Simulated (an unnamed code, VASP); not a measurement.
One calculation of Ta2Si, two programs

```
CELL_PARAMETERS angstrom
-3.07749 3.07749 2.51913
3.07749 -3.07749 2.51913
3.07749 3.07749 -2.51913
ATOMIC_POSITIONS crystal
Ta 0.66341 0.83659 0.50000
Ta 0.83659 0.33659 0.17318
Ta 0.33659 0.16341 0.50000
Ta 0.16341 0.66341 0.82682
Si 0.25000 0.25000 0.00000
Si 0.75000 0.75000 0.00000
```

Alike in both runs: functional r2SCAN; dispersion rVV10; k mesh 10 × 10 × 10; occupations gaussian, width 0.1 eV; no spin polarisation.

The unnamed code relaxed the structure, and its values are those at the end. VASP's run is a single point on that final structure, the one shown.

```csv
,VASP,unnamed code
version,VASP 6.6.1,unnamed code
potentials or method,"VASP PAW PBE potentials, release 64 (Ta_pv, Si), cutoff 520 eV","scalar-relativistic, plane waves, PAW"
valence electrons in the cell,52,60
```

The unnamed code gave:

```
gap on the k mesh at the Fermi level (eV) : none
pressure (GPa)                            : 0.0
```

**Question.** Which values does VASP return?

**Answer.** gap on the k mesh at the Fermi level (eV): none; pressure (GPa): 1.0.

VASP's potentials were made for PBE, not for r2SCAN. A gap of «none» marks a metal or a gap that the smearing closes. VASP's potentials hold 52 valence electrons a cell and the unnamed code's 60, so a difference there can come from the potentials and not from the codes.

Spin-orbit coupling is off throughout.

Run times:

|  | unnamed code | VASP |
| --- | --- | --- |
| wall time | 7.7 min | not given |
| run on | 1 thread | 1 core |
| processor | Arm Neoverse N1 | Intel Xeon Platinum 8259CL (Skylake/Cascade Lake) |
| launch command | `dft run input.yaml --threads 1 --pin off --max-ram 2560MiB --backend cpu --events-out ev --progress --plain --runs-dir out` | `mpirun -np 1 vasp_std > vasp.out` |

Each run was timed once on a host shared with other jobs, which can slow it. The unnamed code's time covers its whole relaxation, of 5 steps. The unnamed code was a development build. These times show the scale of the cost.
